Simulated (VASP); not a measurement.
# ScMo (Fm-3m) in VASP: notebook

The runs below take ScMo through single point, with PBE, RPBE.

Program: VASP 6.6.1. These are calculated values, not measurements. Logs are shortened: lines on timing, memory, paths and dates and some standing lists are left out, and cuts for length are marked.

## (1) The cell of the first run

It takes space group Fm-3m (No. 225, cubic). Conventional cell: a = 5.103 Å, b = 5.103 Å, c = 5.103 Å, α = 90.00°, β = 90.00°, γ = 90.00°. Within 3.4 Å of Sc (site symmetry m-3m) lie 6 Mo at 2.55 Å. Within 3.4 Å of Mo (site symmetry m-3m) lie 6 Sc at 2.55 Å.

The cell was generated, and may not be a known phase.

## (2) Single point, PBE

INCAR

```
ALGO = Normal
EDIFF = 1E-6
ENCUT = 500
GGA = PE
GGA_COMPAT = False
ISIF = 2
ISMEAR = 0
LASPH = True
LCHARG = True
LELF = True
LREAL = False
LVHAR = True
LWAVE = False
NBANDS = 20
NELM = 120
PREC = Accurate
SIGMA = 0.1
```

KPOINTS

```
k-points
0
Gamma
  6 6 6
```

POSCAR

```
ScMo
1.0
    0.0000000000      2.5513033300      2.5513033300
    2.5513033300      0.0000000000      2.5513033300
    2.5513033300      2.5513033300      0.0000000000
Sc Mo
1 1
Direct
    0.0000000000      0.0000000000      0.0000000000
    0.5000000000      0.5000000000      0.5000000000
```

Potentials or basis: VASP PAW PBE potentials, release 64 (Sc_sv, Mo_sv).

Run with:

```console
$ cat potpaw_PBE.64/Sc_sv/POTCAR potpaw_PBE.64/Mo_sv/POTCAR > POTCAR
$ mpirun -np 1 vasp_std > vasp.out
```

OUTCAR:

```text
EDIFF = 1E-6
   ENCUT = 500
   GGA = PE
   ISIF = 2
   ISMEAR = 0
   LASPH = True
   LREAL = False
   NELM = 120
   PREC = Accurate

 ion  position               nearest neighbor table
   1  0.000  0.000  0.000-   2 2.55   2 2.55   2 2.55   2 2.55   2 2.55   2 2.55
   2  0.500  0.500  0.500-   1 2.55   1 2.55   1 2.55   1 2.55   1 2.55   1 2.55

  LATTYP: Found a face centered cubic cell.
 ALAT       =     5.1026066600

  Lattice vectors:

 A1 = (   0.0000000000,   2.5513033300,   2.5513033300)
 A2 = (   2.5513033300,   0.0000000000,   2.5513033300)
 A3 = (   2.5513033300,   2.5513033300,   0.0000000000)

Analysis of symmetry for initial positions (statically):
=====================================================================
 Subroutine PRICEL returns:
 Original cell was already a primitive cell.

 Routine SETGRP: Setting up the symmetry group for a
 face centered cubic supercell.

 Subroutine GETGRP returns: Found 48 space group operations
 (whereof 48 operations were pure point group operations)
 out of a pool of 48 trial point group operations.

The static configuration has the point symmetry O_h .

Analysis of symmetry for dynamics (positions and initial velocities):
=====================================================================
 Subroutine PRICEL returns:
 Original cell was already a primitive cell.

 Routine SETGRP: Setting up the symmetry group for a
 face centered cubic supercell.

 Subroutine GETGRP returns: Found 48 space group operations
 (whereof 48 operations were pure point group operations)
 out of a pool of 48 trial point group operations.

The dynamic configuration has the point symmetry O_h .

 Subroutine INISYM returns: Found 48 space group operations
 (whereof 48 operations are pure point group operations),
 and found     1 'primitive' translations

----------------------------------------------------------------------------------------

                                     Primitive cell

  volume of cell :      33.2136

  direct lattice vectors                    reciprocal lattice vectors
     0.000000000  2.551303330  2.551303330    -0.195978265  0.195978265  0.195978265
     2.551303330  0.000000000  2.551303330     0.195978265 -0.195978265  0.195978265
     2.551303330  2.551303330  0.000000000     0.195978265  0.195978265 -0.195978265

  length of vectors
     3.608087771  3.608087771  3.608087771     0.339444312  0.339444312  0.339444312

  position of ions in fractional coordinates (direct lattice)
     0.000000000  0.000000000  0.000000000
[... 68 lines left out ...]
   NELM   =    120;   NELMIN=  2; NELMDL= -5     # of ELM steps
   EDIFF  = 0.1E-05   stopping-criterion for ELM
   LREAL  =      F    real-space projection
   EDIFFG = 0.1E-04   stopping-criterion for IOM
   NSW    =      0    number of steps for IOM
   IBRION =     -1    ionic relax: 0-MD 1-quasi-New 2-CG
   NFREE  =      0    steps in history (QN), initial steepest desc. (CG)
   ISIF   =      2    stress and relaxation
   ISYM   =      2    0-nonsym 1-usesym 2-fastsym
   POTIM  = 0.5000    time-step for ionic-motion
   TEBEG  =    0.0;   TEEND  =   0.0 temperature during run
   PSTRESS=    0.0 pullay stress
   NELECT =      25.0000    total number of electrons
   NUPDOWN=      -1.0000    fix difference up-down
   EMIN   =  10.00;   EMAX   =-10.00  energy-range for DOS
   EFERMI =   0.00;   METHOD = LEGACY
   ISMEAR =     0;   SIGMA  =   0.10  broadening in eV -4-tet -1-fermi 0-gaus
   EFERMI_NEDOS =   21; number of points for ismear=-14 and -15
   IALGO  =     38    algorithm
   IMIX   =      4    mixing-type and parameters
     AMIX     =   0.40;   BMIX     =  1.00
     AMIX_MAG =   1.60;   BMIX_MAG =  1.00
  volume/ion in A,a.u.               =      16.61       112.07
  Fermi-wavevector in a.u.,A,eV,Ry     =   1.489188  2.814156 30.173363  2.217680
  Thomas-Fermi vector in A             =   2.602128
   LORBIT       =      0    0 simple, 1 ext, 2 COOP (PROOUT), +10 PAW based schemes
   GGA     = PE    functional components
   LHFCALC =     F    Hartree Fock is set to
   AEXX    =    0.0000 exact exchange contribution
   IVDW    =     0    specifies the selected vdW correction
   LEPSILON=     F    determine dielectric tensor
   LRPA    =     F    only Hartree local field effects (RPA)
 non-spin polarized calculation
 Gauss-broadening in eV      SIGMA  =   0.10
  energy-cutoff  :      500.00
  volume of cell :       33.21
 maximum number of plane-waves:       869
 NGX is ok and might be reduce to    28

 number of electron      24.9999996 magnetization

 Free energy of the ion-electron system (eV)
  ---------------------------------------------------
  ext. energy  EPLUGINS =         0.00000000
  ---------------------------------------------------
  free energy    TOTEN  =       -14.49696466 eV

  energy without entropy =      -14.49157622  energy(sigma->0) =      -14.49427044

 E-fermi :   8.3842     XC(G=0): -12.1990

 val. band max:        8.3756546529   @ k =  -0.3333   0.3333   0.0000
 cond. band min:       8.4581948145   @ k =   0.5000   0.5000   0.0000
 fundamental gap:      0.0825401616
 Fermi energy:         8.3841592336

 k-point     1 :       0.0000    0.0000    0.0000
  band No.  band energies     occupation
      1     -51.5643      2.00000
      2     -39.5003      2.00000
      3     -25.7611      2.00000
      4     -25.7611      2.00000
      5     -25.7611      2.00000
      6     -18.1730      2.00000
[... 357 lines left out ...]
     19      13.7082      0.00000
     20      14.5709      0.00000

------------------------ aborting loop because EDIFF is reached ----------------------------------------

  FORCE on cell =-STRESS in cart. coord.  units (eV):
  Direction    XX          YY          ZZ          XY          YZ          ZX
  --------------------------------------------------------------------------------------
  -------------------------------------------------------------------------------------
  Total        4.7956734      4.7956734      4.7956734     -0.0000000     -0.0000000     -0.0000000
  in kB      231.3363602    231.3363602    231.3363602     -0.0000000     -0.0000000     -0.0000000
  external PRESSURE =     231.3363602 kB  Pullay stress =       0.0000000 kB

 VOLUME and BASIS-vectors are now :
 -----------------------------------------------------------------------------
  energy-cutoff  :      500.00
  volume of cell :       33.21
      direct lattice vectors                 reciprocal lattice vectors
     0.000000000  2.551303330  2.551303330    -0.195978265  0.195978265  0.195978265
     2.551303330  0.000000000  2.551303330     0.195978265 -0.195978265  0.195978265
     2.551303330  2.551303330  0.000000000     0.195978265  0.195978265 -0.195978265

 POSITION                                       TOTAL-FORCE (eV/Angst)
 -----------------------------------------------------------------------------------
      0.00000      0.00000      0.00000         0.000000     -0.000000      0.000000
      2.55130      2.55130      2.55130        -0.000000      0.000000     -0.000000
 -----------------------------------------------------------------------------------
    total drift:                                0.000000      0.000000      0.000000

  FREE ENERGIE OF THE ION-ELECTRON SYSTEM (eV)
  ---------------------------------------------------
  free  energy   TOTEN  =       -14.4969646645 eV

  energy  without entropy=      -14.4915762176  energy(sigma->0) =      -14.49427044
```

It took 18 s on 1 thread of Intel Xeon 8481C, shared host; peak memory 0.16 GiB.

What came out:

- Free energy: -14.4970 eV
- Pressure: 23.1 GPa
- Band gap on the k mesh: zero (an odd number of electrons rules out a gap without spin polarisation)

Caveat: the cell stands under pressure.

## (3) Single point, PBE

This run uses another cell than the first one, of 19.91 Å³/atom.

INCAR

```
PREC     = Accurate       # precision mode
ENCUT    = 500            # plane-wave cutoff, eV
EDIFF    = 1E-6           # SCF threshold, eV
ISMEAR   = 0              # smearing method
SIGMA    = 0.1            # smearing width, eV
LREAL    = False          # projectors in reciprocal space
LASPH    = True           # aspherical terms in the spheres
NELM     = 120            # most SCF steps
ALGO     = Normal         # electronic algorithm
ISIF     = 2              # what is computed and relaxed
LWAVE    = False          # write WAVECAR
LCHARG   = False          # write CHGCAR
GGA      = PE             # functional
NBANDS   = 20             # bands
GGA_COMPAT= False
```

KPOINTS

```
regular mesh
0
Gamma
  6 6 6
```

POSCAR

```
ScMo
1.0
    0.0000000000      2.7104415646      2.7104415646
    2.7104415646      0.0000000000      2.7104415646
    2.7104415646      2.7104415646      0.0000000000
Sc Mo
1 1
Direct
    0.0000000000      0.0000000000      0.0000000000
    0.5000000000      0.5000000000      0.5000000000
```

Potentials or basis: VASP PAW PBE potentials, release 64 (Sc_sv, Mo_sv).

Run with:

```console
$ cat potpaw_PBE.64/Sc_sv/POTCAR potpaw_PBE.64/Mo_sv/POTCAR > POTCAR
$ mpirun -np 1 vasp_std > vasp.out
```

It took 15 s on 1 thread of Intel Xeon (Emerald Rapids), shared host; peak memory 0.16 GiB.

It converged, with:

```
Free energy            : -14.9152 eV
Pressure               : 0.4 GPa
Band gap on the k mesh : zero (an odd number of electrons rules out a gap without spin polarisation)
```

Levels at points of the mesh, in eV from the Fermi level:
```tsv
k point	band 10	band 11	band 12	band 13	band 14	band 15
(0.00, 0.00, 0.00)	-1.68	-1.68	-1.57	-1.57	-1.57	5.07
(0.50, 0.00, 0.00)	-1.35	-0.27	-0.27	1.13	1.13	1.83
(0.50, 0.50, 0.00)	-1.98	-0.90	0.02	0.51	1.43	1.43
```

## (4) Single point, PBE, collinear spin

This run uses another cell than the first one, of 19.91 Å³/atom.

INCAR

```
PREC     = Accurate       # precision mode
ENCUT    = 500            # plane-wave cutoff, eV
EDIFF    = 1E-6           # SCF threshold, eV
ISMEAR   = 0              # smearing method
SIGMA    = 0.1            # smearing width, eV
LREAL    = F              # projectors in reciprocal space
LASPH    = T              # aspherical terms in the spheres
NELM     = 200            # most SCF steps
ALGO     = Normal         # electronic algorithm
ISIF     = 2              # what is computed and relaxed
LWAVE    = F              # write WAVECAR
LCHARG   = T              # write CHGCAR
ISPIN    = 2              # spin polarisation
MAGMOM   = 1 1            # initial moments
LORBIT   = 11             # projections on sites
LMAXMIX  = 4              # l up to which the mixer works
GGA      = PE             # functional
LELF     = T              # ELF
LVHAR    = T            
NBANDS   = 24             # bands
GGA_COMPAT= F
```

KPOINTS is that of step 3.

POSCAR is that of step 3.

Run with:

```console
$ cat potpaw_PBE.64/Sc_sv/POTCAR potpaw_PBE.64/Mo_sv/POTCAR > POTCAR
$ mpirun -np 1 vasp_std > vasp.out
```

Wall time 44 s (1 thread of Intel Xeon 8481C, shared host); peak memory 0.18 GiB.

The run converged. Its results:

```
Free energy                                           : -14.9152 eV
Pressure                                              : 0.4 GPa
Net moment                                            : 0.00 μB per cell
Valence electrons inside the program's atomic spheres : Sc 9.73; Mo 12.51
```

Levels at points of the mesh, in eV from the Fermi level:
Spin up:
```
           k point  band 9  band 10  band 11  band 12  band 13  band 14  band 15  band 16
(0.00, 0.00, 0.00)   -5.16    -1.68    -1.68    -1.57    -1.57    -1.57     5.07     5.07
(0.50, 0.00, 0.00)   -2.40    -1.35    -0.27    -0.27     1.13     1.13     1.83     1.83
(0.50, 0.50, 0.00)   -3.04    -1.98    -0.90     0.02     0.51     1.43     1.43     3.87
```
Spin down:
| k point | band 8 | band 9 | band 10 | band 11 | band 12 | band 13 | band 14 | band 15 | band 16 | band 17 |
| --- | --- | --- | --- | --- | --- | --- | --- | --- | --- | --- |
| (0.00, 0.00, 0.00) | -26.94 | -5.16 | -1.68 | -1.68 | -1.57 | -1.57 | -1.57 | 5.07 | 5.07 | 5.07 |
| (0.50, 0.00, 0.00) | -27.00 | -2.40 | -1.35 | -0.27 | -0.27 | 1.13 | 1.13 | 1.83 | 1.83 | 2.75 |
| (0.50, 0.50, 0.00) | -26.96 | -3.04 | -1.98 | -0.90 | 0.02 | 0.51 | 1.43 | 1.43 | 3.87 | 3.87 |

## (5) Single point, RPBE

This run uses another cell than the first one, of 20.66 Å³/atom.

INCAR

```
ALGO     = Normal         # electronic algorithm
EDIFF    = 1E-6           # SCF threshold, eV
ENCUT    = 500            # plane-wave cutoff, eV
GGA      = RP             # functional
GGA_COMPAT= False        
ISIF     = 2              # what is computed and relaxed
ISMEAR   = 0              # smearing method
LASPH    = True           # aspherical terms in the spheres
LCHARG   = False          # write CHGCAR
LREAL    = False          # projectors in reciprocal space
LWAVE    = False          # write WAVECAR
NBANDS   = 20             # bands
NELM     = 120            # most SCF steps
PREC     = Accurate       # precision mode
SIGMA    = 0.1            # smearing width, eV
```

KPOINTS

```
k-points
0
Gamma
  18 18 18
```

POSCAR

```
ScMo
1.0
    0.0000000000      2.7441505289      2.7441505289
    2.7441505289      0.0000000000      2.7441505289
    2.7441505289      2.7441505289      0.0000000000
Sc Mo
1 1
Direct
    0.0000000000      0.0000000000      0.0000000000
    0.5000000000      0.5000000000      0.5000000000
```

Run with:

```console
$ cat potpaw_PBE.64/Sc_sv/POTCAR potpaw_PBE.64/Mo_sv/POTCAR > POTCAR
$ mpirun -np 1 vasp_std > vasp.out
```

Wall time 1.8 min (1 thread of Intel Xeon 8481C, shared host); peak memory 0.28 GiB.

The run converged. Its results:

| Quantity | Value |
| --- | --- |
| Free energy | -14.0198 eV |
| Pressure | 0.3 GPa |
| Band gap on the k mesh | zero (an odd number of electrons rules out a gap without spin polarisation) |

Levels at points of the mesh, in eV from the Fermi level:
| k point | band 9 | band 10 | band 11 | band 12 | band 13 | band 14 | band 15 | band 16 |
| --- | --- | --- | --- | --- | --- | --- | --- | --- |
| (0.00, 0.00, 0.00) | -5.18 | -1.69 | -1.69 | -1.55 | -1.55 | -1.55 | 4.79 | 4.79 |
| (0.50, 0.00, 0.00) | -2.45 | -1.43 | -0.37 | -0.37 | 0.99 | 0.99 | 1.71 | 1.71 |
| (0.50, 0.50, 0.00) | -2.97 | -2.05 | -0.95 | -0.08 | 0.32 | 1.29 | 1.29 | 3.69 |

Caveat: the PAW data sets were made with another functional, which shifts forces and pressure a little.

## (6) Summary

```tsv
level	spin	cell	k mesh	gap on the mesh (eV)	pressure (GPa)
PBE	off	a = 3.608 Å, angles 60.0°, 2 atoms	6 × 6 × 6	none	23.1
PBE	off	a = 3.833 Å, angles 60.0°, 2 atoms	6 × 6 × 6	none	0.4
PBE	collinear	a = 3.833 Å, angles 60.0°, 2 atoms	6 × 6 × 6	none	0.4
RPBE	off	a = 3.881 Å, angles 60.0°, 2 atoms	18 × 18 × 18	none	0.3
```

Alike in all rows: task single point; potentials or basis VASP PAW PBE potentials, release 64 (Sc_sv, Mo_sv); cutoff (eV) 500; smearing gaussian 0.1 eV.

Caveats: the cell stands under pressure (at least some runs); the PAW data sets were made with another functional, which shifts forces and pressure a little (at least some runs).

Total energies depend on the potentials used, so only differences within one code and one set of settings carry meaning.

The gap in the log of VASP goes by the Fermi energy; the results here count the filled bands.